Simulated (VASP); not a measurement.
# Si4C3 (P-43m) in VASP: notebook, part 2 of 2

VASP 6.6.1. The steps go on from the part before.

**4. Relaxation of cell and atoms, PBE**

This run uses another cell than the first one, of 15.54 Å³/atom.

The input, INCAR:

```
PREC = Accurate
ENCUT = 600
EDIFF = 1E-6
ISMEAR = 0
SIGMA = 0.2
LREAL = False
LASPH = True
NELM = 100
ALGO = Normal
ISIF = 3
LWAVE = False
LCHARG = False
GGA = PE
IBRION = 2
NSW = 36
EDIFFG = -0.08
```

The input, KPOINTS:

```
Automatic mesh
0
Gamma
  4 4 4
```

The input, POSCAR:

```
Si4C3
1.0
    4.7741485800      0.0000000000      0.0000000000
    0.0000000000      4.7741485800      0.0000000000
    0.0000000000      0.0000000000      4.7741485800
Si C
4 3
Direct
    0.2842946100      0.7157053900      0.2842946100
    0.7157053900      0.2842946100      0.2842946100
    0.2842946100      0.2842946100      0.7157053900
    0.7157053900      0.7157053900      0.7157053900
    0.0000000000      0.0000000000      0.5000000000
    0.5000000000      0.0000000000      0.0000000000
    0.0000000000      0.5000000000      0.0000000000
```

Potentials or basis: VASP PAW PBE potentials, release 64 (Si, C).

Run with:

```console
> cat potpaw_PBE.64/Si/POTCAR potpaw_PBE.64/C/POTCAR > POTCAR
> mpirun -np 1 vasp_std > vasp.out
```

OUTCAR:

```text
PREC = Accurate
   ENCUT = 600
   EDIFF = 1E-6
   ISMEAR = 0
   LREAL = False
   LASPH = True
   NELM = 100
   ISIF = 3
   GGA = PE
   IBRION = 2
   NSW = 36
   EDIFFG = -0.08

 ion  position               nearest neighbor table
   1  0.284  0.716  0.284-   5 2.18   6 2.18   7 2.18   2 2.91   3 2.91   4 2.91
   2  0.716  0.284  0.284-   5 2.18   6 2.18   7 2.18   1 2.91   3 2.91   4 2.91
   3  0.284  0.284  0.716-   5 2.18   6 2.18   7 2.18   1 2.91   2 2.91   4 2.91
   4  0.716  0.716  0.716-   5 2.18   6 2.18   7 2.18   1 2.91   2 2.91   3 2.91
   5  0.000  0.000  0.500-   1 2.18   2 2.18   3 2.18   4 2.18
   6  0.500  0.000  0.000-   1 2.18   2 2.18   3 2.18   4 2.18
   7  0.000  0.500  0.000-   1 2.18   2 2.18   3 2.18   4 2.18

  LATTYP: Found a simple cubic cell.
 ALAT       =     4.7741485800

  Lattice vectors:

 A1 = (   4.7741485800,   0.0000000000,   0.0000000000)
 A2 = (   0.0000000000,   4.7741485800,   0.0000000000)
 A3 = (   0.0000000000,   0.0000000000,   4.7741485800)

Analysis of symmetry for initial positions (statically):
=====================================================================
 Subroutine PRICEL returns:
 Original cell was already a primitive cell.

 Routine SETGRP: Setting up the symmetry group for a
 simple cubic supercell.

 Subroutine GETGRP returns: Found 24 space group operations
 (whereof 24 operations were pure point group operations)
 out of a pool of 48 trial point group operations.

The static configuration has the point symmetry T_d .

Analysis of symmetry for dynamics (positions and initial velocities):
=====================================================================
 Subroutine PRICEL returns:
 Original cell was already a primitive cell.

 Routine SETGRP: Setting up the symmetry group for a
 simple cubic supercell.

 Subroutine GETGRP returns: Found 24 space group operations
 (whereof 24 operations were pure point group operations)
 out of a pool of 48 trial point group operations.

The dynamic configuration has the point symmetry T_d .

 Subroutine INISYM returns: Found 24 space group operations
 (whereof 24 operations are pure point group operations),
 and found     1 'primitive' translations

----------------------------------------------------------------------------------------

                                     Primitive cell

  volume of cell :     108.8148

  direct lattice vectors                    reciprocal lattice vectors
     4.774148580  0.000000000  0.000000000     0.209461432  0.000000000  0.000000000
     0.000000000  4.774148580  0.000000000     0.000000000  0.209461432  0.000000000
     0.000000000  0.000000000  4.774148580     0.000000000  0.000000000  0.209461432

  length of vectors
     4.774148580  4.774148580  4.774148580     0.209461432  0.209461432  0.209461432

  position of ions in fractional coordinates (direct lattice)
     0.284294610  0.715705390  0.284294610
     0.715705390  0.284294610  0.284294610
     0.284294610  0.284294610  0.715705390
     0.715705390  0.715705390  0.715705390
     0.000000000  0.000000000  0.500000000
     0.500000000  0.000000000  0.000000000
     0.000000000  0.500000000  0.000000000

  ion indices of the primitive-cell ions
   primitive index   ion index
                 1           1
                 2           2
                 3           3
                 4           4
                 5           5
                 6           6
                 7           7

----------------------------------------------------------------------------------------

 KPOINTS: Automatic mesh

Automatic generation of k-mesh.
 Grid dimensions read from file:
 generate k-points for:    4    4    4

 Generating k-lattice:

  Cartesian coordinates                     Fractional coordinates (reciprocal lattice)
     0.052365358  0.000000000  0.000000000     0.250000000  0.000000000  0.000000000
     0.000000000  0.052365358  0.000000000     0.000000000  0.250000000  0.000000000
     0.000000000  0.000000000  0.052365358     0.000000000  0.000000000  0.250000000

  Length of vectors
     0.052365358  0.052365358  0.052365358

  Shift w.r.t. Gamma in fractional coordinates (k-lattice)
     0.000000000  0.000000000  0.000000000

 Subroutine IBZKPT returns following result:
 ===========================================

 Found     10 irreducible k-points:

 Following reciprocal coordinates:
            Coordinates               Weight
  0.000000  0.000000  0.000000      1.000000
  0.250000  0.000000  0.000000      6.000000
  0.500000  0.000000  0.000000      3.000000
  0.250000  0.250000  0.000000     12.000000
  0.500000  0.250000  0.000000     12.000000
  0.500000  0.500000  0.000000      3.000000
  0.250000  0.250000  0.250000      8.000000
  0.500000  0.250000  0.250000     12.000000
  0.500000  0.500000  0.250000      6.000000
  0.500000  0.500000  0.500000      1.000000
   k-points           NKPTS =     10   k-points in BZ     NKDIM =     10   number of bands    NBANDS=     18
   number of dos      NEDOS =    301   number of ions     NIONS =      7
   total plane-waves  NPLWV =  64000
   dimension x,y,z NGX =    40 NGY =   40 NGZ =   40
   dimension x,y,z NGXF=    80 NGYF=   80 NGZF=   80
   ions per type =               4   3
   NGX,Y,Z   is equivalent  to a cutoff of  13.93, 13.93, 13.93 a.u.
   NGXF,Y,Z  is equivalent  to a cutoff of  27.86, 27.86, 27.86 a.u.
 SYSTEM =  unknown system
   PREC   = accura    normal or accurate (medium, high low for compatibility)
   ISTART =      0    job   : 0-new  1-cont  2-samecut
   ICHARG =      2    charge: 1-file 2-atom 10-const
   ISPIN  =      1    spin polarized calculation?
   LNONCOLLINEAR =      F non collinear calculations
   LSORBIT =      F    spin-orbit coupling
   LASPH  =      T    aspherical Exc in radial PAW
   ENCUT  =  600.0 eV  44.10 Ry    6.64 a.u.   9.54  9.54  9.54*2*pi/ulx,y,z
   NELM   =    100;   NELMIN=  2; NELMDL= -5     # of ELM steps
   EDIFF  = 0.1E-05   stopping-criterion for ELM
   LREAL  =      F    real-space projection
   EDIFFG = -.8E-01   stopping-criterion for IOM
   NSW    =     36    number of steps for IOM
   IBRION =      2    ionic relax: 0-MD 1-quasi-New 2-CG
   NFREE  =      1    steps in history (QN), initial steepest desc. (CG)
   ISIF   =      3    stress and relaxation
   ISYM   =      2    0-nonsym 1-usesym 2-fastsym
   POTIM  = 0.5000    time-step for ionic-motion
   TEBEG  =    0.0;   TEEND  =   0.0 temperature during run
   PSTRESS=    0.0 pullay stress
   NELECT =      28.0000    total number of electrons
   NUPDOWN=      -1.0000    fix difference up-down
   EMIN   =  10.00;   EMAX   =-10.00  energy-range for DOS
   EFERMI =   0.00;   METHOD = LEGACY
   ISMEAR =     0;   SIGMA  =   0.20  broadening in eV -4-tet -1-fermi 0-gaus
   EFERMI_NEDOS =   21; number of points for ismear=-14 and -15
   IALGO  =     38    algorithm
   IMIX   =      4    mixing-type and parameters
     AMIX     =   0.40;   BMIX     =  1.00
     AMIX_MAG =   1.60;   BMIX_MAG =  1.00
  volume/ion in A,a.u.               =      15.54       104.90
  Fermi-wavevector in a.u.,A,eV,Ry     =   1.041274  1.967722 14.752130  1.084251
  Thomas-Fermi vector in A             =   2.175887
   LORBIT       =      0    0 simple, 1 ext, 2 COOP (PROOUT), +10 PAW based schemes
   GGA     = PE    functional components
   LHFCALC =     F    Hartree Fock is set to
   AEXX    =    0.0000 exact exchange contribution
   IVDW    =     0    specifies the selected vdW correction
   LEPSILON=     F    determine dielectric tensor
   LRPA    =     F    only Hartree local field effects (RPA)
 conjugate gradient relaxation of ions
 non-spin polarized calculation
 Gauss-broadening in eV      SIGMA  =   0.20
  energy-cutoff  :      600.00
  volume of cell :      108.81
 maximum number of plane-waves:      3695
 NGX is ok and might be reduce to    40

--------------------------------------- Ionic step        1  -------------------------------------------

 number of electron      27.9999998 magnetization

 Free energy of the ion-electron system (eV)
  ---------------------------------------------------
  ext. energy  EPLUGINS =         0.00000000
  ---------------------------------------------------
  free energy    TOTEN  =       -41.79782892 eV

  energy without entropy =      -41.67708983  energy(sigma->0) =      -41.73745938

 E-fermi :   5.0262     XC(G=0):  -9.9650

 val. band max:        5.0201570968   @ k =   0.5000   0.5000   0.2500
 cond. band min:       5.0580154258   @ k =   0.5000   0.5000   0.5000
 fundamental gap:      0.0378583290
 Fermi energy:         5.0261700560

 k-point     1 :       0.0000    0.0000    0.0000
  band No.  band energies     occupation
      1      -7.8665      2.00000
      2      -4.3777      2.00000
      3      -4.3777      2.00000
      4      -1.6130      2.00000
      5      -1.6130      2.00000
      6      -1.6130      2.00000
[... 700 lines left out ...]
  energy  without entropy=      -47.4250554874  energy(sigma->0) =      -47.44541797

--------------------------------------- Ionic step        8  -------------------------------------------

 number of electron      27.9999998 magnetization

 Free energy of the ion-electron system (eV)
  ---------------------------------------------------
  ext. energy  EPLUGINS =         0.00000000
  ---------------------------------------------------
  free energy    TOTEN  =       -47.51712135 eV

  energy without entropy =      -47.47668957  energy(sigma->0) =      -47.49690546

 E-fermi :   8.9959     XC(G=0): -11.0054

 val. band max:        8.9213842297   @ k =   0.5000   0.2500   0.0000
 cond. band min:       9.2914847119   @ k =   0.2500   0.2500   0.0000
 fundamental gap:      0.3701004823
 Fermi energy:         8.9958915356

 k-point     1 :       0.0000    0.0000    0.0000
  band No.  band energies     occupation
      1      -7.5747      2.00000
      2      -3.2098      2.00000
      3      -3.2098      2.00000
      4       0.0159      2.00000
      5       0.0159      2.00000
      6       0.0159      2.00000
[... 233 lines left out ...]
  FREE ENERGIE OF THE ION-ELECTRON SYSTEM (eV)
  ---------------------------------------------------
  free  energy   TOTEN  =       -47.5171213475 eV

  energy  without entropy=      -47.4766895674  energy(sigma->0) =      -47.49690546

 reached required accuracy - stopping structural energy minimisation
```

Run time: 2.2 min. Hardware: 1 thread of Intel Xeon Platinum 8259CL at 2.50GHz (Skylake/Cascade Lake), shared host; peak memory 0.24 GiB.

Results:

```yaml
Free_energy: -47.5171 eV
Relaxed_volume: 11.83 Å³/atom
Relaxed_cell: a = 4.359 Å, b = 4.359 Å, c = 4.359 Å, α = 90.00°, β = 90.00°, γ = 90.00°
Space_group_after_relaxing_to_0.1_Å: P-43m (No. 215)
Energy_gained_by_relaxing: 817.0 meV/atom
Ionic_steps: 8
Pressure_after_relaxing: 0.0 GPa
Largest_force_after_relaxing: 0.029 eV/Å
Band_gap_on_the_k_mesh: zero (bands 14 and 15 overlap by 2.48 eV)
```

Forces in eV/Å, atoms in the order of the input:
```
Si  -0.017  0.017 -0.017
Si   0.017 -0.017 -0.017
Si  -0.017 -0.017  0.017
Si   0.017  0.017  0.017
C    0.000  0.000  0.000
C    0.000  0.000  0.000
C    0.000  0.000  0.000
```

Step by step:
```
step  energy change (eV)  largest force (eV/Å)  pressure (GPa)  volume (Å³)
   1              0.0000                3.6197          -28.13       108.81
   2             -4.7861                0.5733           26.06        71.24
   3             -5.1957                1.7710            5.49        77.21
   4             -5.1935                1.6747            7.08        76.65
   5             -5.6376                0.1325            6.61        79.12
   6             -5.6589                0.2554            6.60        79.79
   7             -5.6680                0.2668           -5.36        85.77
   8             -5.7193                0.0287           -0.02        82.82
```

Final structure:
```xyz
7
Lattice="4.3590 0.0000 0.0000 0.0000 4.3590 0.0000 0.0000 0.0000 4.3590" Properties=species:S:1:pos:R:3 pbc="T T T"
Si    1.0943    3.2647    1.0943
Si    3.2647    1.0943    1.0943
Si    1.0943    1.0943    3.2647
Si    3.2647    3.2647    3.2647
C     0.0000    0.0000    2.1795
C     2.1795    0.0000    0.0000
C     0.0000    2.1795    0.0000
```

Levels at points of the mesh, in eV from the Fermi level:
| k point | band 10 | band 11 | band 12 | band 13 | band 14 | band 15 | band 16 | band 17 | band 18 |
| --- | --- | --- | --- | --- | --- | --- | --- | --- | --- |
| (0.00, 0.00, 0.00) | -4.98 | -3.43 | -3.43 | -3.43 | -0.09 | -0.09 | 1.12 | 2.07 | 2.07 |
| (0.50, 0.00, 0.00) | -5.88 | -3.71 | -3.71 | -2.23 | -1.95 | 0.61 | 0.61 | 2.59 | 3.08 |
| (0.50, 0.50, 0.00) | -5.89 | -3.36 | -3.00 | -2.97 | -1.68 | 0.93 | 0.93 | 4.32 | 4.58 |
| (0.50, 0.50, 0.50) | -2.90 | -2.90 | -2.85 | -2.85 | 2.40 | 2.40 | 2.40 | 3.91 | 3.91 |

Caveat: the volume moved by over 15 % at a fixed basis, so the end points are rough.

**5. Summary**

| task | cell | k mesh | cutoff (eV) | smearing | gap on the mesh (eV) | pressure (GPa) | largest force (eV/Å) |
| --- | --- | --- | --- | --- | --- | --- | --- |
| single point | a = 4.363 Å, 7 atoms, atomic positions A | 4 × 4 × 4 | 520 | gaussian 0.2 eV | none | -0.2 | 0.01 |
| single point | a = 4.357 Å, 7 atoms, atomic positions B | 8 × 8 × 8 | 520 | gaussian 0.1 eV | none | 0.0 | 0.02 |
| relaxation of cell and atoms | relaxed from a = 4.774 Å, 7 atoms, atomic positions C | 4 × 4 × 4 | 600 | gaussian 0.2 eV | none | 0.0 | 0.03 |

Alike in all rows: level PBE; potentials or basis VASP PAW PBE potentials, release 64 (Si, C); no spin polarisation.

Caveats: some runs use coarse meshes; the volume moved by over 15 % at a fixed basis, so the end points are rough (at least some runs).

Total energies depend on the potentials used, so only differences within one code and one set of settings carry meaning.

The gap in the log of VASP goes by the Fermi energy; the results here count the filled bands.